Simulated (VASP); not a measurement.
# HfC3 (Pm-3n) in VASP: relaxation of cell and atoms with PBE

Aim: the relaxation of cell and atoms of HfC3 with PBE.

All numbers are computed with VASP 6.6.1; they aren't measurements. Logs are shortened: lines on timing, memory, paths and dates and some standing lists are left out, and cuts for length are marked.

## Step 1: The cell of the first run

It takes space group Pm-3n (No. 223, cubic). The conventional cell has a = 4.442 Å, b = 4.442 Å, c = 4.442 Å, α = 90.00°, β = 90.00°, γ = 90.00°. Hf (site symmetry m-3) has 12 C at 2.48 Å within 3.3 Å. Within 2.9 Å of C (site symmetry -4m2) lie 10 C at 2.22 to 2.72 Å and 4 Hf at 2.48 Å.

## Step 2: Relaxation of cell and atoms, PBE

Contents of INCAR:

```
  ALGO = Normal
  EDIFF = 1E-7
  EDIFFG = -0.04
  ENCUT = 600
  GGA = PE
  GGA_COMPAT = F
  IBRION = 2
  ISIF = 3
  ISMEAR = 0
  LASPH = T
  LCHARG = F
  LREAL = F
  LWAVE = F
  NELM = 120
  NELMIN = 4
  NSW = 90
  PREC = Accurate
  SIGMA = 0.1
```

Contents of KPOINTS:

```
k-points
0
Gamma
  4 4 4
```

Contents of POSCAR:

```
HfC3
1.0
    4.4415814293      0.0000000000      0.0000000000
    0.0000000000      4.4415814293      0.0000000000
    0.0000000000      0.0000000000      4.4415814293
Hf C
2 6
Direct
    0.0000000000      0.0000000000      0.0000000000
    0.5000000000      0.5000000000      0.5000000000
    0.0000000000      0.5000000000      0.2500000000
    0.0000000000      0.5000000000      0.7500000000
    0.2500000000      0.0000000000      0.5000000000
    0.7500000000      0.0000000000      0.5000000000
    0.5000000000      0.7500000000      0.0000000000
    0.5000000000      0.2500000000      0.0000000000
```

Potentials or basis: VASP PAW PBE potentials, release 64 (Hf_pv, C).

Run with:

```console
cat potpaw_PBE.64/Hf_pv/POTCAR potpaw_PBE.64/C/POTCAR > POTCAR
mpirun -np 1 vasp_std > vasp.out
```

OUTCAR:

```text
EDIFF = 1E-7
   EDIFFG = -0.04
   ENCUT = 600
   GGA = PE
   IBRION = 2
   ISIF = 3
   ISMEAR = 0
   LASPH = T
   LREAL = F
   NELM = 120
   NELMIN = 4
   NSW = 90
   PREC = Accurate

 ion  position               nearest neighbor table
   1  0.000  0.000  0.000-   3 2.48   4 2.48   5 2.48   6 2.48   7 2.48   8 2.48   5 2.48   6 2.48
                             3 2.48   4 2.48   7 2.48   8 2.48   2 3.85   2 3.85   2 3.85   2 3.85
   2  0.500  0.500  0.500-   3 2.48   4 2.48   5 2.48   6 2.48   7 2.48   8 2.48   7 2.48   8 2.48
                             5 2.48   6 2.48   3 2.48   4 2.48   1 3.85   1 3.85   1 3.85   1 3.85
   3  0.000  0.500  0.250-   1 2.48   2 2.48   1 2.48   2 2.48
   4  0.000  0.500  0.750-   1 2.48   2 2.48   1 2.48   2 2.48
   5  0.250  0.000  0.500-   1 2.48   2 2.48   1 2.48   2 2.48
   6  0.750  0.000  0.500-   1 2.48   2 2.48   1 2.48   2 2.48
   7  0.500  0.750  0.000-   1 2.48   2 2.48   2 2.48   1 2.48
   8  0.500  0.250  0.000-   1 2.48   2 2.48   2 2.48   1 2.48

  LATTYP: Found a simple cubic cell.
 ALAT       =     4.4415814293

  Lattice vectors:

 A1 = (   4.4415814293,   0.0000000000,   0.0000000000)
 A2 = (   0.0000000000,   4.4415814293,   0.0000000000)
 A3 = (   0.0000000000,   0.0000000000,   4.4415814293)

Analysis of symmetry for initial positions (statically):
=====================================================================
 Subroutine PRICEL returns:
 Original cell was already a primitive cell.

 Routine SETGRP: Setting up the symmetry group for a
 simple cubic supercell.

 Subroutine GETGRP returns: Found 48 space group operations
 (whereof 24 operations were pure point group operations)
 out of a pool of 48 trial point group operations.

The static configuration has the point symmetry T_h .
 The point group associated with its full space group is O_h .

Analysis of symmetry for dynamics (positions and initial velocities):
=====================================================================
 Subroutine PRICEL returns:
 Original cell was already a primitive cell.

 Routine SETGRP: Setting up the symmetry group for a
 simple cubic supercell.

 Subroutine GETGRP returns: Found 48 space group operations
 (whereof 24 operations were pure point group operations)
 out of a pool of 48 trial point group operations.

The dynamic configuration has the point symmetry T_h .
 The point group associated with its full space group is O_h .

 Subroutine INISYM returns: Found 48 space group operations
 (whereof 24 operations are pure point group operations),
 and found     1 'primitive' translations

[... 84 lines left out ...]
   ICHARG =      2    charge: 1-file 2-atom 10-const
   ISPIN  =      1    spin polarized calculation?
   LNONCOLLINEAR =      F non collinear calculations
   LSORBIT =      F    spin-orbit coupling
   LASPH  =      T    aspherical Exc in radial PAW
   ENCUT  =  600.0 eV  44.10 Ry    6.64 a.u.   8.87  8.87  8.87*2*pi/ulx,y,z
   NELM   =    120;   NELMIN=  4; NELMDL= -5     # of ELM steps
   EDIFF  = 0.1E-06   stopping-criterion for ELM
   LREAL  =      F    real-space projection
   EDIFFG = -.4E-01   stopping-criterion for IOM
   NSW    =     90    number of steps for IOM
   IBRION =      2    ionic relax: 0-MD 1-quasi-New 2-CG
   NFREE  =      1    steps in history (QN), initial steepest desc. (CG)
   ISIF   =      3    stress and relaxation
   ISYM   =      2    0-nonsym 1-usesym 2-fastsym
   POTIM  = 0.5000    time-step for ionic-motion
   TEBEG  =    0.0;   TEEND  =   0.0 temperature during run
   PSTRESS=    0.0 pullay stress
   NELECT =      44.0000    total number of electrons
   NUPDOWN=      -1.0000    fix difference up-down
   EMIN   =  10.00;   EMAX   =-10.00  energy-range for DOS
   EFERMI =   0.00;   METHOD = LEGACY
   ISMEAR =     0;   SIGMA  =   0.10  broadening in eV -4-tet -1-fermi 0-gaus
   EFERMI_NEDOS =   21; number of points for ismear=-14 and -15
   IALGO  =     38    algorithm
   IMIX   =      4    mixing-type and parameters
     AMIX     =   0.40;   BMIX     =  1.00
     AMIX_MAG =   1.60;   BMIX_MAG =  1.00
  volume/ion in A,a.u.               =      10.95        73.91
  Fermi-wavevector in a.u.,A,eV,Ry     =   1.301232  2.458972 23.037452  1.693205
  Thomas-Fermi vector in A             =   2.432379
   LORBIT       =      0    0 simple, 1 ext, 2 COOP (PROOUT), +10 PAW based schemes
   GGA     = PE    functional components
   LHFCALC =     F    Hartree Fock is set to
   AEXX    =    0.0000 exact exchange contribution
   IVDW    =     0    specifies the selected vdW correction
   LEPSILON=     F    determine dielectric tensor
   LRPA    =     F    only Hartree local field effects (RPA)
 conjugate gradient relaxation of ions
 non-spin polarized calculation
 Gauss-broadening in eV      SIGMA  =   0.10
  energy-cutoff  :      600.00
  volume of cell :       87.62
 maximum number of plane-waves:      2968
 NGX is ok and might be reduce to    36

--------------------------------------- Ionic step        1  -------------------------------------------

 number of electron      43.9999999 magnetization

 Free energy of the ion-electron system (eV)
  ---------------------------------------------------
  ext. energy  EPLUGINS =         0.00000000
  ---------------------------------------------------
  free energy    TOTEN  =       -59.31570340 eV

  energy without entropy =      -59.29221688  energy(sigma->0) =      -59.30396014

------------------------ aborting loop because EDIFF is reached ----------------------------------------

  FORCE on cell =-STRESS in cart. coord.  units (eV):
  Direction    XX          YY          ZZ          XY          YZ          ZX
  --------------------------------------------------------------------------------------
  -------------------------------------------------------------------------------------
  Total      -10.8469288    -10.8469288    -10.8469288      0.0000000     -0.0000000     -0.0000000
  in kB     -198.3373406   -198.3373406   -198.3373406      0.0000000     -0.0000000     -0.0000000
  external PRESSURE =    -198.3373406 kB  Pullay stress =       0.0000000 kB
[... 71 lines left out ...]
--------------------------------------- Ionic step        3  -------------------------------------------

 number of electron      43.9999994 magnetization

 Free energy of the ion-electron system (eV)
  ---------------------------------------------------
  ext. energy  EPLUGINS =         0.00000000
  ---------------------------------------------------
  free energy    TOTEN  =       -59.98937747 eV

  energy without entropy =      -59.97122936  energy(sigma->0) =      -59.98030342

 E-fermi :   6.5057     XC(G=0): -12.5648

 val. band max:        6.4807536271   @ k =   0.0000   0.0000   0.0000
 cond. band min:       6.5646572945   @ k =   0.5000   0.2500   0.0000
 fundamental gap:      0.0839036674
 Fermi energy:         6.5057175956

 k-point     1 :       0.0000    0.0000    0.0000
  band No.  band energies     occupation
      1     -23.5002      2.00000
      2     -23.5002      2.00000
      3     -23.5002      2.00000
      4     -23.3519      2.00000
      5     -23.3519      2.00000
      6     -23.3519      2.00000
[... 324 lines left out ...]
  FREE ENERGIE OF THE ION-ELECTRON SYSTEM (eV)
  ---------------------------------------------------
  free  energy   TOTEN  =       -59.9893774679 eV

  energy  without entropy=      -59.9712293633  energy(sigma->0) =      -59.98030342

 reached required accuracy - stopping structural energy minimisation
```

OSZICAR:

```text
N       E                     dE             d eps       ncg     rms          rms(c)
DAV:   1     0.183449346059E+03    0.18345E+03   -0.25398E+04   540   0.174E+03
DAV:   2    -0.488241024250E+02   -0.23227E+03   -0.22808E+03   686   0.353E+02
DAV:   3    -0.616752537031E+02   -0.12851E+02   -0.12115E+02   671   0.600E+01
[... 32 lines left out ...]
DAV:   6    -0.599893879732E+02    0.14848E-03   -0.83117E-04   661   0.126E-01    0.241E-01
DAV:   7    -0.599893781542E+02    0.98190E-05   -0.96501E-05   647   0.402E-02    0.577E-02
DAV:   8    -0.599893774767E+02    0.67750E-06   -0.36422E-06   667   0.121E-02    0.189E-02
DAV:   9    -0.599893775264E+02   -0.49656E-07   -0.10895E-06   603   0.632E-03    0.782E-03
DAV:  10    -0.599893774679E+02    0.58466E-07   -0.25229E-08   321   0.105E-03
   3 F= -.59989377E+02 E0= -.59980303E+02  d E =-.673674E+00
```

CONTCAR:

```text
HfC3
   1.00000000000000
     4.2703617412036907    0.0000000000000000   -0.0000000000000000
     0.0000000000000000    4.2703617412036907   -0.0000000000000000
    -0.0000000000000000   -0.0000000000000000    4.2703617412036907
  Hf              C
     2     6
Direct
     0.0000000000000000    0.0000000000000000    0.0000000000000000
     0.5000000000000000    0.5000000000000000    0.5000000000000000
     0.0000000000000000    0.5000000000000000    0.2500000000000000
     0.0000000000000000    0.5000000000000000    0.7500000000000000
     0.2500000000000000    0.0000000000000000    0.5000000000000000
     0.7500000000000000    0.0000000000000000    0.5000000000000000
     0.5000000000000000    0.7500000000000000    0.0000000000000000
     0.5000000000000000    0.2500000000000000    0.0000000000000000

  0.00000000E+00  0.00000000E+00  0.00000000E+00
  0.00000000E+00  0.00000000E+00  0.00000000E+00
  0.00000000E+00  0.00000000E+00  0.00000000E+00
  0.00000000E+00  0.00000000E+00  0.00000000E+00
  0.00000000E+00  0.00000000E+00  0.00000000E+00
  0.00000000E+00  0.00000000E+00  0.00000000E+00
  0.00000000E+00  0.00000000E+00  0.00000000E+00
  0.00000000E+00  0.00000000E+00  0.00000000E+00
```

Wall time 75 s (1 thread of Intel Xeon 8481C, shared host); peak memory 0.23 GiB.

What came out:

- Free energy: -59.9894 eV
- Relaxed volume: 9.73 Å³/atom
- Relaxed cell: a = 4.270 Å, b = 4.270 Å, c = 4.270 Å, α = 90.00°, β = 90.00°, γ = 90.00°
- Space group after relaxing (to 0.1 Å): Pm-3n (No. 223)
- Energy gained by relaxing: 84.2 meV/atom
- Ionic steps: 3
- Pressure after relaxing: -0.2 GPa
- Band gap on the k mesh: zero (bands 22 and 23 overlap by 1.57 eV)

The path:
| step | energy change (eV) | largest force (eV/Å) | pressure (GPa) | volume (Å³) |
| --- | --- | --- | --- | --- |
| 1 | 0.0000 | 0.0000 | -19.83 | 87.62 |
| 2 | -0.2874 | 0.0000 | 21.20 | 71.53 |
| 3 | -0.6737 | 0.0000 | -0.22 | 77.87 |

Final structure:
```
Hf C
1.0
     4.27036    0.00000    0.00000
     0.00000    4.27036    0.00000
     0.00000    0.00000    4.27036
Hf C
2 6
Direct
  0.00000 0.00000 0.00000
  0.50000 0.50000 0.50000
  0.00000 0.50000 0.25000
  0.00000 0.50000 0.75000
  0.25000 0.00000 0.50000
  0.75000 0.00000 0.50000
  0.50000 0.75000 0.00000
  0.50000 0.25000 0.00000
```

Levels at points of the mesh, in eV from the Fermi level:
| k point | band 18 | band 19 | band 20 | band 21 | band 22 | band 23 | band 24 | band 25 | band 26 | band 27 |
| --- | --- | --- | --- | --- | --- | --- | --- | --- | --- | --- |
| (0.00, 0.00, 0.00) | -3.50 | -3.36 | -3.36 | -3.36 | -0.02 | -0.02 | -0.02 | 1.34 | 1.34 | 1.34 |
| (0.50, 0.00, 0.00) | -2.49 | -2.09 | -2.09 | -0.18 | -0.18 | 0.83 | 0.83 | 1.71 | 1.71 | 2.14 |
| (0.50, 0.50, 0.00) | -1.98 | -1.95 | -1.95 | -0.48 | 0.83 | 0.83 | 1.10 | 1.35 | 1.47 | 1.82 |
| (0.50, 0.50, 0.50) | -1.29 | -0.05 | -0.05 | -0.05 | -0.05 | -0.05 | -0.05 | 0.51 | 0.51 | 0.51 |

Caveat: spin-orbit coupling is left out, which moves the levels of the heavy elements.

The gap in the log of VASP goes by the Fermi energy; the results here count the filled bands.